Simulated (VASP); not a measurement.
Input of a VASP 6.6.1 run:

Contents of INCAR:

```
SYSTEM = AlGa3N4
  PREC = Accurate
  ENCUT = 520
  EDIFF = 1E-6
  ISMEAR = 0
  SIGMA = 0.05
  LREAL = Auto
  LASPH = .TRUE.
  NELM = 100
  ALGO = Normal
  ISIF = 2
  LWAVE = .FALSE.
  LCHARG = .FALSE.
  GGA = PS
  NBANDS = 76
```

The input KPOINTS:

```
regular mesh
0
G
  8 5 3
  0 0 0
```

File POSCAR:

```
AlGa3N4
1.0
    0.0000000000     -3.1649847989      0.0000000000
    0.0035856878      0.0000000000     -5.4784941327
   16.2847011062      0.0000000000      0.0041700229
Al Ga N
2 6 8
Direct
    0.5000000000      0.3330113844      0.5340764192
    0.5000000000      0.3327932046      0.2182984150
    0.5000000000      0.6651218341      0.0599399395
    0.5000000000      0.6653400139      0.3757179436
    0.0000000000      0.1684843946      0.0599117349
    0.0000000000      0.1687025744      0.3756897390
    0.0000000000      0.8339701379      0.2180642211
    0.0000000000      0.8341883177      0.5338422252
    0.5000000000      0.6602975705      0.5716746317
    0.5000000000      0.6600793906      0.2558966276
    0.0000000000      0.1740184856      0.5710358841
    0.0000000000      0.1738003058      0.2552578800
    0.0000000000      0.8338515981      0.0982523174
    0.0000000000      0.8340697779      0.4140303215
    0.5000000000      0.3327737337      0.1016591539
    0.5000000000      0.3329919136      0.4174371580
```

Potentials or basis: VASP PAW PBE potentials, release 64 (Al, Ga_d, N).

Command:

```sh
$ cat potpaw_PBE.64/Al/POTCAR potpaw_PBE.64/Ga_d/POTCAR potpaw_PBE.64/N/POTCAR > POTCAR
$ mpirun -np 1 vasp_std > vasp.out
```

Task: Estimate the largest force.

Result: 2.117 eV/Å.

Task: Estimate the pressure.

Result: -0.5 GPa.

Stress tensor (GPa, compression positive):
```
 0.99  0.00  0.00
 0.00 -1.20  0.00
 0.00  0.00 -1.24
```

Caveat: the cell differs from its parent crystal (the distance across one plane changed); the PAW data sets were made with another functional, which shifts forces and pressure a little.

Timing: the PBEsol single point behind this (16 atoms in its input) took 47 min on one MPI rank of Intel Xeon Platinum 8375C (Ice Lake). The host was shared with other jobs.
